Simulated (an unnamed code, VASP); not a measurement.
**One calculation of Ca, two programs**

File INCAR:

```
PREC = Accurate ; ENCUT = 520
EDIFF = 1E-6 ; ISMEAR = 0
SIGMA = 0.15 ; LREAL = False
LASPH = True ; NELM = 60
ALGO = Fast ; ISIF = 2
LWAVE = False ; LCHARG = False
GGA = PS ; NBANDS = 11
```

File KPOINTS:

```
Automatic mesh
0
Gamma
  18 18 18
```

The input POSCAR:

```
Ca
1.0
    3.4472033558      0.0000000000      0.0000000000
    0.0000000000      3.4644393726      0.0000000000
    0.0000000000      0.0000000000      3.4472033558
Ca
1
Direct
    0.0000000000      0.0000000000      0.0000000000
```

Input for the unnamed code:

```yaml
crystal:
  lattice:
    - [3.4472033558, 0.0, 0.0]
    - [0.0, 3.4644393726, 0.0]
    - [0.0, 0.0, 3.4472033558]
  atoms:
    - { symbol: Ca, position: [0.0, 0.0, 0.0] }
basis:
  ecutwfc: 420
kpoints:
  mp_grid: { grid: [18, 18, 18] }
hamiltonian:
  xc: pbesol
scf:
  occupations: { method: gaussian, width: 0.15 }
output:
  forces: true
  stress: true
  eigenvalues: true
```

Change from the starting cell: strain +0.0050 x Voigt [0, 1, 0, 0, 0, 0], atoms carried along.

Alike in both runs: task single point; functional PBEsol; k mesh 18 × 18 × 18; occupations gaussian, width 0.15 eV; no spin polarisation.

|  | VASP | unnamed code |
| --- | --- | --- |
| version | VASP 6.6.1 | unnamed code |
| potentials or method | VASP PAW PBE potentials, release 64 (Ca_sv) | scalar-relativistic, plane waves, PAW |
| plane-wave cutoff (eV) | 520 | 420 |
| valence electrons in the cell | 10 | 10 |

```csv
,VASP,unnamed code,unnamed code less VASP
gap on the k mesh at the Fermi level (eV),none,none,-
pressure (GPa),0.1,0.1,0.00
"traceless stress, the component that is largest in VASP (GPa)",-0.20,-0.20,+0.001
```

VASP's potentials were made for PBE, not for PBEsol. A gap of «none» marks a metal or a gap that the smearing closes.
